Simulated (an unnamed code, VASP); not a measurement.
# In3Se: VASP beside the unnamed code

```
In Se
1.0
     4.79373   -0.00104    0.00355
    -0.00104    4.80272   -0.01677
     0.00355   -0.01677    4.77429
In Se
3 1
Cartesian
  -0.0069 2.4217 2.3328
  2.3587 -0.0267 2.3523
  2.3954 2.3915 -0.0234
  -0.0288 -0.0168 -0.0495
```

Change from the starting cell: kmesh displaced: [1, 1, 1] Gamma-centred.

Alike in both runs: task single point; functional PBEsol; k mesh 1 × 1 × 1; occupations gaussian, width 0.1 eV; no spin polarisation.

|  | VASP | unnamed code |
| --- | --- | --- |
| version | VASP 6.6.1 | unnamed code |
| potentials or method | VASP PAW PBE potentials, release 64 (In_d, Se), cutoff 520 eV | scalar-relativistic, plane waves, PAW |
| valence electrons in the cell | 45 | 55 |

|  | VASP | unnamed code | unnamed code less VASP |
| --- | --- | --- | --- |
| pressure (GPa) | 3.5 | 3.5 | +0.02 |
| traceless stress, the component that is largest in VASP (GPa) | -2.04 | -2.06 | -0.022 |
| rms of the force components (eV/Å) | 0.067 | 0.067 | -0.0005 |

VASP's potentials were made for PBE, not for PBEsol. Atom by atom the forces differ by 0.001 eV/Å (rms over components). VASP's potentials hold 45 valence electrons a cell and the unnamed code's 55, so a difference there can come from the potentials and not from the codes.

The k mesh is coarse, so the values compare programs but aren't converged.

Cost of the runs:

- unnamed code: 0.95 s of wall time on 1 thread of an Arm Neoverse V2, started by `dft run input.yaml --threads 1 --pin off --max-ram 2560MiB --backend cpu --events-out ev --progress --plain --runs-dir out`.

Each time is that of a single run on a shared host, so it is rough. A time includes anything else that the run computed. The unnamed code was a development build.
